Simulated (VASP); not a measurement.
# ZnS (P6_3mc) in VASP: single point with PBE

Aim: the single point of ZnS with PBE.

Program: VASP 6.6.1. These are calculated values, not measurements. Logs are shortened: lines on timing, memory, paths and dates and some standing lists are left out, and cuts for length are marked.

**1. The cell of the first run**

The structure is hexagonal, space group P6_3mc (No. 186). Conventional cell: a = 3.800 Å, b = 3.800 Å, c = 6.230 Å, α = 90.00°, β = 90.00°, γ = 120.00°. Within 3.1 Å of Zn (site symmetry 3m) lie 4 S at 2.32 to 2.35 Å. S (site symmetry 3m) has 4 Zn at 2.32 to 2.35 Å within 3.1 Å.

**2. Single point, PBE**

INCAR reads:

```
PREC = Accurate
ENCUT = 500
EDIFF = 1E-6
ISMEAR = 0
SIGMA = 0.1
LREAL = F
LASPH = T
NELM = 120
ALGO = Normal
ISIF = 2
LWAVE = F
LCHARG = F
GGA = PE
NBANDS = 26
GGA_COMPAT = F
```

KPOINTS reads:

```
regular mesh
0
Gamma
  6 6 4
```

POSCAR reads:

```
ZnS
1.0
    3.8000000000      0.0000000000      0.0000000000
   -1.9000000000      3.2908965000      0.0000000000
    0.0000000000      0.0000000000      6.2300000000
Zn S
2 2
Direct
    0.3333333000      0.6666667000      0.0000000000
    0.6666667000      0.3333333000      0.5000000000
    0.3333333000      0.6666667000      0.3770000000
    0.6666667000      0.3333333000      0.8770000000
```

Potentials or basis: VASP PAW PBE potentials, release 64 (Zn, S).

The run is started by

```sh
cat potpaw_PBE.64/Zn/POTCAR potpaw_PBE.64/S/POTCAR > POTCAR
mpirun -np 1 vasp_std > vasp.out
```

OUTCAR:

```text
PREC = Accurate
   ENCUT = 500
   EDIFF = 1E-6
   ISMEAR = 0
   LREAL = F
   LASPH = T
   NELM = 120
   ISIF = 2
   GGA = PE

 ion  position               nearest neighbor table
   1  0.333  0.667  0.000-   4 2.32   4 2.32   4 2.32   3 2.35
   2  0.667  0.333  0.500-   3 2.32   3 2.32   3 2.32   4 2.35
   3  0.333  0.667  0.377-   2 2.32   2 2.32   2 2.32   1 2.35
   4  0.667  0.333  0.877-   1 2.32   1 2.32   1 2.32   2 2.35

  LATTYP: Found a hexagonal cell.
 ALAT       =     3.8000000000
 C/A-ratio  =     1.6394736842

  Lattice vectors:

 A1 = (   3.8000000000,   0.0000000000,   0.0000000000)
 A2 = (  -1.9000000000,   3.2908965000,   0.0000000000)
 A3 = (   0.0000000000,   0.0000000000,   6.2300000000)

Analysis of symmetry for initial positions (statically):
=====================================================================
 Subroutine PRICEL returns:
 Original cell was already a primitive cell.

 Routine SETGRP: Setting up the symmetry group for a
 hexagonal supercell.

 Subroutine GETGRP returns: Found 12 space group operations
 (whereof  6 operations were pure point group operations)
 out of a pool of 24 trial point group operations.

The static configuration has the point symmetry C_3v.
 The point group associated with its full space group is C_6v.

Analysis of symmetry for dynamics (positions and initial velocities):
=====================================================================
 Subroutine PRICEL returns:
 Original cell was already a primitive cell.

 Routine SETGRP: Setting up the symmetry group for a
 hexagonal supercell.

 Subroutine GETGRP returns: Found 12 space group operations
 (whereof  6 operations were pure point group operations)
 out of a pool of 24 trial point group operations.

The dynamic configuration has the point symmetry C_3v.
 The point group associated with its full space group is C_6v.

 Subroutine INISYM returns: Found 12 space group operations
 (whereof  6 operations are pure point group operations),
 and found     1 'primitive' translations

----------------------------------------------------------------------------------------

                                     Primitive cell

  volume of cell :      77.9087

  direct lattice vectors                    reciprocal lattice vectors
     3.800000000  0.000000000  0.000000000     0.263157895  0.151934283  0.000000000
    -1.900000000  3.290896500  0.000000000     0.000000000  0.303868566  0.000000000
     0.000000000  0.000000000  6.230000000     0.000000000  0.000000000  0.160513644

  length of vectors
     3.800000000  3.799999970  6.230000000     0.303868564  0.303868566  0.160513644

  position of ions in fractional coordinates (direct lattice)
     0.333333300  0.666666700  0.000000000
     0.666666700  0.333333300  0.500000000
     0.333333300  0.666666700  0.377000000
     0.666666700  0.333333300  0.877000000

  ion indices of the primitive-cell ions
   primitive index   ion index
                 1           1
                 2           2
                 3           3
                 4           4

----------------------------------------------------------------------------------------

 KPOINTS: regular mesh

Automatic generation of k-mesh.
 Grid dimensions read from file:
 generate k-points for:    6    6    4

 Generating k-lattice:

  Cartesian coordinates                     Fractional coordinates (reciprocal lattice)
     0.043859649  0.025322380  0.000000000     0.166666667  0.000000000  0.000000000
     0.000000000  0.050644761  0.000000000     0.000000000  0.166666667  0.000000000
     0.000000000  0.000000000  0.040128411     0.000000000  0.000000000  0.250000000

  Length of vectors
     0.050644761  0.050644761  0.040128411

  Shift w.r.t. Gamma in fractional coordinates (k-lattice)
     0.000000000  0.000000000  0.000000000

 Subroutine IBZKPT returns following result:
 ===========================================

 Found     21 irreducible k-points:

 Following reciprocal coordinates:
            Coordinates               Weight
  0.000000  0.000000  0.000000      1.000000
  0.166667  0.000000  0.000000      6.000000
  0.333333  0.000000  0.000000      6.000000
  0.500000  0.000000  0.000000      3.000000
  0.166667  0.166667  0.000000      6.000000
  0.333333  0.166667  0.000000     12.000000
[... 13 lines left out ...]
  0.333333  0.166667  0.500000     12.000000
  0.333333  0.333333  0.500000      2.000000
   k-points           NKPTS =     21   k-points in BZ     NKDIM =     21   number of bands    NBANDS=     26
   number of dos      NEDOS =    301   number of ions     NIONS =      4
   total plane-waves  NPLWV =  37632
   dimension x,y,z NGX =    28 NGY =   28 NGZ =   48
   dimension x,y,z NGXF=    56 NGYF=   56 NGZF=   96
   ions per type =               2   2
   NGX,Y,Z   is equivalent  to a cutoff of  12.25, 12.25, 12.81 a.u.
   NGXF,Y,Z  is equivalent  to a cutoff of  24.50, 24.50, 25.62 a.u.
 SYSTEM =  unknown system
   PREC   = accura    normal or accurate (medium, high low for compatibility)
   ISTART =      0    job   : 0-new  1-cont  2-samecut
   ICHARG =      2    charge: 1-file 2-atom 10-const
   ISPIN  =      1    spin polarized calculation?
   LNONCOLLINEAR =      F non collinear calculations
   LSORBIT =      F    spin-orbit coupling
   LASPH  =      T    aspherical Exc in radial PAW
   ENCUT  =  500.0 eV  36.75 Ry    6.06 a.u.   6.93  6.93 11.36*2*pi/ulx,y,z
   NELM   =    120;   NELMIN=  2; NELMDL= -5     # of ELM steps
   EDIFF  = 0.1E-05   stopping-criterion for ELM
   LREAL  =      F    real-space projection
   EDIFFG = 0.1E-04   stopping-criterion for IOM
   NSW    =      0    number of steps for IOM
   IBRION =     -1    ionic relax: 0-MD 1-quasi-New 2-CG
   NFREE  =      0    steps in history (QN), initial steepest desc. (CG)
   ISIF   =      2    stress and relaxation
   ISYM   =      2    0-nonsym 1-usesym 2-fastsym
   POTIM  = 0.5000    time-step for ionic-motion
   TEBEG  =    0.0;   TEEND  =   0.0 temperature during run
   PSTRESS=    0.0 pullay stress
   NELECT =      36.0000    total number of electrons
   NUPDOWN=      -1.0000    fix difference up-down
   EMIN   =  10.00;   EMAX   =-10.00  energy-range for DOS
   EFERMI =   0.00;   METHOD = LEGACY
   ISMEAR =     0;   SIGMA  =   0.10  broadening in eV -4-tet -1-fermi 0-gaus
   EFERMI_NEDOS =   21; number of points for ismear=-14 and -15
   IALGO  =     38    algorithm
   IMIX   =      4    mixing-type and parameters
     AMIX     =   0.40;   BMIX     =  1.00
     AMIX_MAG =   1.60;   BMIX_MAG =  1.00
  volume/ion in A,a.u.               =      19.48       131.44
  Fermi-wavevector in a.u.,A,eV,Ry     =   1.265650  2.391732 21.794772  1.601871
  Thomas-Fermi vector in A             =   2.398892
   LORBIT       =      0    0 simple, 1 ext, 2 COOP (PROOUT), +10 PAW based schemes
   GGA     = PE    functional components
   LHFCALC =     F    Hartree Fock is set to
   AEXX    =    0.0000 exact exchange contribution
   IVDW    =     0    specifies the selected vdW correction
   LEPSILON=     F    determine dielectric tensor
   LRPA    =     F    only Hartree local field effects (RPA)
 non-spin polarized calculation
 Gauss-broadening in eV      SIGMA  =   0.10
  energy-cutoff  :      500.00
  volume of cell :       77.91
 maximum number of plane-waves:      1996
 NGX is ok and might be reduce to    28

 number of electron      35.9999973 magnetization

 Free energy of the ion-electron system (eV)
  ---------------------------------------------------
  ext. energy  EPLUGINS =         0.00000000
  ---------------------------------------------------
  free energy    TOTEN  =       -13.66229558 eV

  energy without entropy =      -13.66229558  energy(sigma->0) =      -13.66229558

 E-fermi :   2.7370     XC(G=0):  -9.6830

 val. band max:        2.2389836348   @ k =   0.0000   0.0000   0.0000
 cond. band min:       4.4925320329   @ k =   0.0000   0.0000   0.0000
 fundamental gap:      2.2535483981
 Fermi energy:         2.7369955146

 k-point     1 :       0.0000    0.0000    0.0000
  band No.  band energies     occupation
      1     -11.0103      2.00000
      2     -10.0612      2.00000
      3      -4.1442      2.00000
      4      -4.1442      2.00000
      5      -4.1367      2.00000
      6      -4.0652      2.00000
[... 18 lines left out ...]
     25       9.9198      0.00000
     26      11.5558      0.00000

 k-point     2 :       0.1667    0.0000    0.0000
  band No.  band energies     occupation
      1     -10.8240      2.00000
      2      -9.9591      2.00000
      3      -4.1585      2.00000
      4      -4.1072      2.00000
      5      -4.1011      2.00000
      6      -4.0394      2.00000
[... 18 lines left out ...]
     25      10.5351      0.00000
     26      10.7419      0.00000

 k-point     3 :       0.3333    0.0000    0.0000
  band No.  band energies     occupation
      1     -10.3763      2.00000
      2      -9.7759      2.00000
      3      -4.1481      2.00000
      4      -4.0486      2.00000
      5      -4.0462      2.00000
      6      -3.9054      2.00000
[... 18 lines left out ...]
     25      10.9224      0.00000
     26      11.9766      0.00000

 k-point     4 :       0.5000    0.0000    0.0000
  band No.  band energies     occupation
      1     -10.0666      2.00000
      2      -9.7371      2.00000
      3      -4.1303      2.00000
      4      -4.0295      2.00000
      5      -3.9118      2.00000
      6      -3.8701      2.00000
[... 18 lines left out ...]
     25      11.3358      0.00000
     26      13.7583      0.00000
[... 409 lines left out ...]
      1     -10.1736      2.00000
      2     -10.1736      2.00000
      3      -4.1288      2.00000
      4      -4.1288      2.00000
      5      -4.0184      2.00000
      6      -4.0184      2.00000
[... 18 lines left out ...]
     25      10.6591      0.00000
     26      10.6591      0.00000

 k-point    20 :       0.3333    0.1667    0.5000
  band No.  band energies     occupation
      1      -9.8970      2.00000
      2      -9.8970      2.00000
      3      -4.0846      2.00000
      4      -4.0846      2.00000
      5      -3.9449      2.00000
      6      -3.9449      2.00000
[... 18 lines left out ...]
     25      11.3638      0.00000
     26      11.3638      0.00000

 k-point    21 :       0.3333    0.3333    0.5000
  band No.  band energies     occupation
      1      -9.8021      2.00000
      2      -9.8021      2.00000
      3      -4.0036      2.00000
      4      -4.0036      2.00000
      5      -3.9727      2.00000
      6      -3.9727      2.00000
[... 18 lines left out ...]
     25      11.9979      0.00000
     26      11.9979      0.00000

------------------------ aborting loop because EDIFF is reached ----------------------------------------

  FORCE on cell =-STRESS in cart. coord.  units (eV):
  Direction    XX          YY          ZZ          XY          YZ          ZX
  --------------------------------------------------------------------------------------
  -------------------------------------------------------------------------------------
  Total        1.4907248      1.4907247      1.1933199      0.0000000      0.0000000      0.0000000
  in kB       30.6564722     30.6564716     24.5403985      0.0000000      0.0000000      0.0000000
  external PRESSURE =      28.6177808 kB  Pullay stress =       0.0000000 kB

 VOLUME and BASIS-vectors are now :
 -----------------------------------------------------------------------------
  energy-cutoff  :      500.00
  volume of cell :       77.91
      direct lattice vectors                 reciprocal lattice vectors
     3.800000000  0.000000000  0.000000000     0.263157895  0.151934283  0.000000000
    -1.900000000  3.290896500  0.000000000     0.000000000  0.303868566  0.000000000
     0.000000000  0.000000000  6.230000000     0.000000000  0.000000000  0.160513644

 POSITION                                       TOTAL-FORCE (eV/Angst)
 -----------------------------------------------------------------------------------
     -0.00000      2.19393      0.00000         0.000000      0.000000      0.097216
      1.90000      1.09697      3.11500        -0.000000     -0.000000      0.097216
     -0.00000      2.19393      2.34871        -0.000000      0.000000     -0.097216
      1.90000      1.09697      5.46371         0.000000     -0.000000     -0.097216
 -----------------------------------------------------------------------------------
    total drift:                               -0.000103      0.000059     -0.000176

  FREE ENERGIE OF THE ION-ELECTRON SYSTEM (eV)
  ---------------------------------------------------
  free  energy   TOTEN  =       -13.6622955812 eV

  energy  without entropy=      -13.6622955812  energy(sigma->0) =      -13.66229558
```

It took 42 s on 1 thread of Intel Xeon 8481C, shared host; peak memory 0.19 GiB.

What came out:

* Free energy: -13.6623 eV
* Pressure: 2.9 GPa
* Largest force: 0.097 eV/Å
* Band gap on the k mesh: 2.25 eV

Forces on the atoms (eV/Å):
```
Zn   0.000  0.000  0.097
Zn   0.000  0.000  0.097
S    0.000  0.000 -0.097
S    0.000  0.000 -0.097
```

Levels at points of the mesh, in eV from the valence-band top:
```
           k point  band 16  band 17  band 18  band 19  band 20  band 21
(0.00, 0.00, 0.00)    -0.06     0.00     0.00     2.25     3.09     6.31
(0.50, 0.00, 0.00)    -2.27    -1.68    -0.92     3.65     4.28     5.13
(0.00, 0.00, 0.50)    -0.47    -0.47    -0.47     3.57     3.57     6.76
(0.50, 0.00, 0.50)    -1.64    -1.63    -1.63     3.57     3.57     5.20
```
